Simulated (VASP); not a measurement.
# Rh in VASP: single point with PBE+D3(BJ)

Aim: the single point of Rh with PBE+D3(BJ).

Everything below comes from runs of VASP 6.6.1. Logs are shortened: lines on timing, memory, paths and dates and some standing lists are left out, and cuts for length are marked.

**1. The cell of the first run**

The cell holds a slab with vacuum, 24 atoms: a = 5.365 Å, b = 7.587 Å, c = 23.706 Å, α = 90.00°, β = 90.00°, γ = 90.00°.

**2. Single point, PBE+D3(BJ)**

The input, INCAR:

```
SYSTEM = Rh
PREC = Accurate ; ENCUT = 520
EDIFF = 1E-6 ; ISMEAR = 0
SIGMA = 0.1 ; LREAL = Auto
LASPH = .True. ; NELM = 100
ALGO = Normal ; ISIF = 2
LWAVE = .False. ; LCHARG = .False.
LDIPOL = .True. ; IDIPOL = 3
DIPOL = 0.5 0.5 0.500 ; GGA = PE
IVDW = 12 ; NBANDS = 198
LUSENCCL = .False.
```

The input, KPOINTS:

```
Automatic mesh
0
Gamma
  6 4 1
  0 0 0
```

The input, POSCAR:

```
Rh
1.0
    5.3646373911      0.0000000000      0.0000000000
    0.0000000000      7.5867429557      0.0000000000
    0.0000000000      0.0000000000     23.7057967389
Rh
24
Direct
    0.2500000000      0.2500000000      0.3585620890
    0.2500000000      0.7500000000      0.3585620890
    0.7500000000      0.2500000000      0.3585620890
    0.7500000000      0.7500000000      0.3585620890
    0.5000000000      0.5000000000      0.4151372534
    0.5000000000      0.0000000000      0.4151372534
    0.0000000000      0.5000000000      0.4151372534
    0.0000000000      0.0000000000      0.4151372534
    0.7500000000      0.7500000000      0.4717124178
    0.7500000000      0.2500000000      0.4717124178
    0.2500000000      0.7500000000      0.4717124178
    0.2500000000      0.2500000000      0.4717124178
    0.0000000000      0.0000000000      0.5288849383
    0.0000000000      0.5000000000      0.5288849383
    0.5000000000      0.0000000000      0.5288849383
    0.5000000000      0.5000000000      0.5288849383
    0.2500000000      0.2500000000      0.5854601078
    0.2500000000      0.7500000000      0.5854601078
    0.7500000000      0.2500000000      0.5854601078
    0.7500000000      0.7500000000      0.5854601078
    0.5000000000      0.5000000000      0.6376497675
    0.5000000000      0.0000000000      0.6376497675
    0.0000000000      0.5000000000      0.6376497675
    0.0000000000      0.0000000000      0.6376497675
```

Potentials or basis: VASP PAW PBE potentials, release 64 (Rh_pv).

Launch:

```bash
$ cat potpaw_PBE.64/Rh_pv/POTCAR > POTCAR
$ mpirun -np 1 vasp_std > vasp.out
```

OUTCAR:

```text
SYSTEM = Rh
   PREC = Accurate
   ENCUT = 520
   EDIFF = 1E-6
   ISMEAR = 0
   LREAL = Auto
   LASPH = .True.
   NELM = 100
   ISIF = 2
   GGA = PE
   IVDW = 12
 IVDW          = 12

 ion  position               nearest neighbor table
   1  0.250  0.250  0.359-  12 2.68   6 2.68   7 2.68   8 2.68   5 2.68   3 2.68   3 2.68
   2  0.250  0.750  0.359-  11 2.68   6 2.68   7 2.68   8 2.68   5 2.68   4 2.68   4 2.68
   3  0.750  0.250  0.359-  10 2.68   6 2.68   7 2.68   8 2.68   5 2.68   1 2.68   1 2.68
   4  0.750  0.750  0.359-   9 2.68   6 2.68   7 2.68   8 2.68   5 2.68   2 2.68   2 2.68
   5  0.500  0.500  0.415-   1 2.68   2 2.68   3 2.68   4 2.68   9 2.68  10 2.68  11 2.68  12 2.68
                             7 2.68   7 2.68  16 2.70
   6  0.500  0.000  0.415-   1 2.68   2 2.68   3 2.68   4 2.68   9 2.68  10 2.68  11 2.68  12 2.68
                             8 2.68   8 2.68  15 2.70
   7  0.000  0.500  0.415-   1 2.68   2 2.68   3 2.68   4 2.68   9 2.68  10 2.68  11 2.68  12 2.68
                             5 2.68   5 2.68  14 2.70
   8  0.000  0.000  0.415-   1 2.68   2 2.68   3 2.68   4 2.68   9 2.68  10 2.68  11 2.68  12 2.68
                             6 2.68   6 2.68  13 2.70
   9  0.750  0.750  0.472-   4 2.68   5 2.68   6 2.68   7 2.68   8 2.68  11 2.68  11 2.68  14 2.69
                            15 2.69  16 2.69  13 2.69  20 2.70
  10  0.750  0.250  0.472-   3 2.68   5 2.68   6 2.68   7 2.68   8 2.68  12 2.68  12 2.68  14 2.69
                            15 2.69  16 2.69  13 2.69  19 2.70
  11  0.250  0.750  0.472-   2 2.68   5 2.68   6 2.68   7 2.68   8 2.68   9 2.68   9 2.68  14 2.69
[... 31 lines left out ...]
 A1 = (   5.3646373911,   0.0000000000,   0.0000000000)
 A2 = (   0.0000000000,   7.5867429557,   0.0000000000)
 A3 = (   0.0000000000,   0.0000000000,  23.7057967389)

Analysis of symmetry for initial positions (statically):
=====================================================================
 Subroutine PRICEL returns following result:

  LATTYP: Found a simple orthorhombic cell.
 ALAT       =     2.6823186955
 B/A-ratio  =     1.4142135624
 C/A-ratio  =     8.8378002130

  Lattice vectors:

 A1 = (   2.6823186955,   0.0000000000,   0.0000000000)
 A2 = (   0.0000000000,   3.7933714779,   0.0000000000)
 A3 = (   0.0000000000,   0.0000000000,  23.7057967389)

   4 primitive cells build up your supercell.

 Routine SETGRP: Setting up the symmetry group for a
 simple orthorhombic supercell.

 Subroutine GETGRP returns: Found  4 space group operations
 (whereof  4 operations were pure point group operations)
 out of a pool of  8 trial point group operations.

The static configuration has the point symmetry C_2v.

[... 135 lines left out ...]
   EFERMI_NEDOS =   21; number of points for ismear=-14 and -15
   IALGO  =     38    algorithm
   IMIX   =      4    mixing-type and parameters
     AMIX     =   0.40;   BMIX     =  1.00
     AMIX_MAG =   1.60;   BMIX_MAG =  1.00
  volume/ion in A,a.u.               =      40.20       271.29
  Fermi-wavevector in a.u.,A,eV,Ry     =   1.178580  2.227192 18.899169  1.389050
  Thomas-Fermi vector in A             =   2.314906
   LORBIT       =      0    0 simple, 1 ext, 2 COOP (PROOUT), +10 PAW based schemes
   GGA     = PE    functional components
   LHFCALC =     F    Hartree Fock is set to
   AEXX    =    0.0000 exact exchange contribution
   IVDW    =    12    specifies the selected vdW correction
   LEPSILON=     F    determine dielectric tensor
   LRPA    =     F    only Hartree local field effects (RPA)
 non-spin polarized calculation
 Gauss-broadening in eV      SIGMA  =   0.10
  energy-cutoff  :      520.00
  volume of cell :      964.83
 maximum number of plane-waves:     26056
 NGX is ok and might be reduce to    40

 dipolmoment           0.000000      0.000000      0.019397 electrons x Angstroem

 number of electron     360.0000137 magnetization

 dipolmoment           0.000000      0.000000     -0.009259 electrons x Angstroem

 Free energy of the ion-electron system (eV)
  ---------------------------------------------------
  ext. energy  EPLUGINS =         0.00000000
  ---------------------------------------------------
  free energy    TOTEN  =      -161.86707588 eV

  energy without entropy =     -161.66593378  energy(sigma->0) =     -161.76650483

 E-fermi :   1.0878     XC(G=0):  -5.6627

 val. band max:        1.0868950024   @ k =   0.1667   0.2500   0.0000
 cond. band min:       1.0932482812   @ k =   0.5000   0.0000   0.0000
 fundamental gap:      0.0063532787
 Fermi energy:         1.0877840658

 k-point     1 :       0.0000    0.0000    0.0000
  band No.  band energies     occupation
      1     -46.0115      2.00000
      2     -46.0080      2.00000
      3     -46.0012      2.00000
      4     -45.9834      2.00000
      5     -45.9580      2.00000
      6     -45.9568      2.00000
[... 2329 lines left out ...]
    191       1.4749      0.00000
    192       1.4749      0.00000
 [bands above 192 left out]

------------------------ aborting loop because EDIFF is reached ----------------------------------------

 vacuum level on the upper side and lower side of the slab       (xc-potential included)        -0.104        -0.065

 Edisp (eV)  -11.14751

 E8    (eV) :    -5.2036

  FORCE on cell =-STRESS in cart. coord.  units (eV):
  Direction    XX          YY          ZZ          XY          YZ          ZX
  --------------------------------------------------------------------------------------
  -------------------------------------------------------------------------------------
  Total     -14.16059   -10.97199    -8.53199     0.00000     0.00000     0.00000
  in kB     -23.51481   -18.21988   -14.16806     0.00000     0.00000     0.00000
  external pressure =      -18.63 kB  Pullay stress =        0.00 kB

 VOLUME and BASIS-vectors are now :
 -----------------------------------------------------------------------------
  energy-cutoff  :      520.00
  volume of cell :      964.83
      direct lattice vectors                 reciprocal lattice vectors
     5.364637391  0.000000000  0.000000000     0.186405889  0.000000000  0.000000000
     0.000000000  7.586742956  0.000000000     0.000000000  0.131808868  0.000000000
     0.000000000  0.000000000 23.705796739     0.000000000  0.000000000  0.042183775

 POSITION                                       TOTAL-FORCE (eV/Angst)
 -----------------------------------------------------------------------------------
      1.34116      1.89669      8.50000        -0.000000     -0.000000      0.972976
      1.34116      5.69006      8.50000        -0.000000     -0.000000      0.972976
      4.02348      1.89669      8.50000        -0.000000     -0.000000      0.972976
      4.02348      5.69006      8.50000        -0.000000      0.000000      0.972976
      2.68232      3.79337      9.84116         0.000000     -0.000000     -0.387828
      2.68232      0.00000      9.84116         0.000000      0.000000     -0.387828
[... 16 lines left out ...]
      0.00000      3.79337     15.11600        -0.000000      0.000000      0.002225
      0.00000      0.00000     15.11600        -0.000000     -0.000000      0.002225
 -----------------------------------------------------------------------------------
    total drift:                               -0.000000      0.000000     -0.002053

  FREE ENERGIE OF THE ION-ELECTRON SYSTEM (eV)
  ---------------------------------------------------
  free  energy   TOTEN  =      -173.0145817292 eV

  energy  without entropy=     -172.8134396261  energy(sigma->0) =     -172.91401068

 vacuum level on the upper side and lower side of the slab         5.542         5.581
```

stdout:

```text
Offloading initialized ...    1 GPUs detected
 POSCAR found type information on POSCAR Rh
 POSCAR found :  1 types and      24 ions
 scaLAPACK will be used selectively (only on CPU)
 LDA part: xc-table for (Slater+PW92), standard interpolation
 POSCAR, INCAR and KPOINTS ok, starting setup
 FFT: planning ... GRIDC
 FFT: planning ... GRID_SOFT
 FFT: planning ... GRID
 WAVECAR not read
 entering main loop
```

Wall time 4.4 min (1 × NVIDIA H100 80GB with 1 thread of Intel Xeon 8481C, shared host); peak memory 2.4 GiB.

What came out:

| Quantity | Value |
| --- | --- |
| Free energy | -173.0146 eV |
| Largest force | 0.973 eV/Å |
| Band gap on the k mesh | zero (bands 180 and 181 overlap by 0.60 eV) |
| Dispersion energy per atom | -0.464 eV |

Forces in eV/Å, atoms in the order of the input:
```
Rh   0.000  0.000  0.973
Rh   0.000  0.000  0.973
Rh   0.000  0.000  0.973
Rh   0.000  0.000  0.973
Rh   0.000  0.000 -0.388
Rh   0.000  0.000 -0.388
Rh   0.000  0.000 -0.388
Rh   0.000  0.000 -0.388
Rh   0.000  0.000 -0.588
Rh   0.000  0.000 -0.588
Rh   0.000  0.000 -0.588
Rh   0.000  0.000 -0.588
Rh   0.000  0.000 -0.010
Rh   0.000  0.000 -0.010
Rh   0.000  0.000 -0.010
Rh   0.000  0.000 -0.010
Rh   0.000  0.000  0.011
Rh   0.000  0.000  0.011
Rh   0.000  0.000  0.011
Rh   0.000  0.000  0.011
Rh   0.000  0.000  0.002
Rh   0.000  0.000  0.002
Rh   0.000  0.000  0.002
Rh   0.000  0.000  0.002
```

Levels at points of the mesh, in eV from the Fermi level:
| k point | band 177 | band 178 | band 179 | band 180 | band 181 | band 182 | band 183 | band 184 |
| --- | --- | --- | --- | --- | --- | --- | --- | --- |
| (0.00, 0.00, 0.00) | 0.18 | 0.21 | 0.24 | 0.33 | 0.33 | 0.36 | 0.39 | 0.47 |
| (0.50, 0.00, 0.00) | -0.45 | -0.45 | -0.41 | -0.41 | -0.26 | -0.26 | -0.17 | -0.17 |
| (0.00, 0.50, 0.00) | 0.02 | 0.02 | 0.03 | 0.03 | 0.12 | 0.12 | 0.20 | 0.20 |
| (0.50, 0.50, 0.00) | -0.40 | -0.40 | -0.40 | -0.40 | -0.28 | -0.28 | -0.28 | -0.28 |
